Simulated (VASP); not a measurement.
# CdTe: single point with PBEsol

The system is CdTe.

```xyz
2
Lattice="0.0000 3.1906 3.1906 3.1906 0.0000 3.1906 3.1906 3.1906 0.0000" Properties=species:S:1:pos:R:3 pbc="T T T"
Cd    0.0000   -0.0692    0.0000
Te    4.7859    4.8469    4.7859
```

This cell differs from its parent crystal: atoms displaced along a vibrational mode, the cell strained.

```
Program                : VASP 6.6.1
Task                   : single point
Functional             : PBEsol
Potentials or basis    : VASP PAW PBE potentials, release 64 (Cd, Te)
Cutoff                 : 500 eV
k mesh                 : 8 × 8 × 8
Occupations            : gaussian, width 0.05 eV
Spin                   : no spin polarisation
Dipole correction      : no
Further INCAR settings : ALGO = Normal; EDIFF = 1e-06; NBANDS = 16
```

```yaml
Pressure: 2.9 GPa
Largest_force: 0.689 eV/Å
Band_gap_on_the_k_mesh: 0.74 eV
```

Forces on the atoms (eV/Å):
```
Cd   0.000  0.689  0.000
Te   0.000 -0.689  0.000
```

Stress tensor (GPa, compression positive):
```
2.98 0.00 2.50
0.00 2.60 0.00
2.50 0.00 2.98
```

Levels at points of the mesh, in eV from the valence-band top:
```
           k point  band 5  band 6  band 7  band 8  band 9  band 10  band 11  band 12  band 13  band 14
(0.00, 0.00, 0.00)   -8.23   -8.22   -0.21   -0.07    0.00     0.74     4.37     4.42     4.55     7.27
(0.50, 0.00, 0.00)   -8.20   -7.82   -4.68   -1.06   -0.76     1.59     4.73     5.21     6.79     8.65
(0.00, 0.50, 0.00)   -8.22   -7.86   -4.98   -1.10   -0.82     1.81     4.85     5.33     6.93     8.56
(0.50, 0.50, 0.00)   -8.19   -7.69   -4.68   -2.13   -2.11     2.28     2.49     8.89     9.23     9.26
(0.50, 0.00, 0.50)   -8.20   -7.68   -4.64   -2.19   -2.08     2.16     2.63     8.89     9.06     9.43
```

Run time: 36 s on 1 thread of Intel(R) Xeon(R) 6975P-C (Granite Rapids), with other jobs on the host, peak memory 0.26 GiB.

Caveat: the cell differs from its parent crystal (atoms displaced along a vibrational mode, the cell strained); the PAW data sets were made with another functional, which shifts forces and pressure a little; spin-orbit coupling is left out, which moves the levels of the heavy elements.
